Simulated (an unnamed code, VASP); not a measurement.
**One calculation of LiF, two programs**

```
Li F
1.0
     0.00000    2.01400    2.17512
     2.01400    0.00000    2.17512
     2.01400    2.01400    0.00000
Li F
1 1
Direct
  0.00000 0.00000 0.00000
  0.50000 0.50000 0.50000
```

Change from the starting cell: strain +0.000 along x and y, +0.080 along z, atoms carried along.

Alike in both runs: task single point; functional r2SCAN; k mesh 10 × 10 × 10; occupations gaussian, width 0.05 eV; no spin polarisation.

|  | VASP | unnamed code |
| --- | --- | --- |
| version | VASP 6.6.1 | unnamed code |
| potentials or method | VASP PAW PBE potentials, release 64 (Li_sv, F) | scalar-relativistic, plane waves, PAW |
| plane-wave cutoff (eV) | 520 | 500 |
| valence electrons in the cell | 10 | 10 |

The unnamed code gave:

- gap on the k mesh at the Fermi level (eV): 9.28
- least direct gap on the mesh (eV): 9.28

Q: Estimate VASP's values.

A: gap on the k mesh at the Fermi level (eV): 9.46; least direct gap on the mesh (eV): 9.46.

VASP's potentials were made for PBE, not for r2SCAN.

Noted on VASP's run: the cutoff is under 1.25 times that of the potentials, so the pressure is a little rough.

Cost of the runs:

- unnamed code: 4.2 s of wall time on 1 thread (processor not recorded), started by `dft run input.yaml --threads 1 --pin off --max-ram 1228MiB --backend cpu --events-out ev --progress --plain --runs-dir out`.

Each time is that of a single run on a shared host, so it is rough. A time includes anything else that the run computed. The unnamed code was a development build. These times show the scale of the cost.
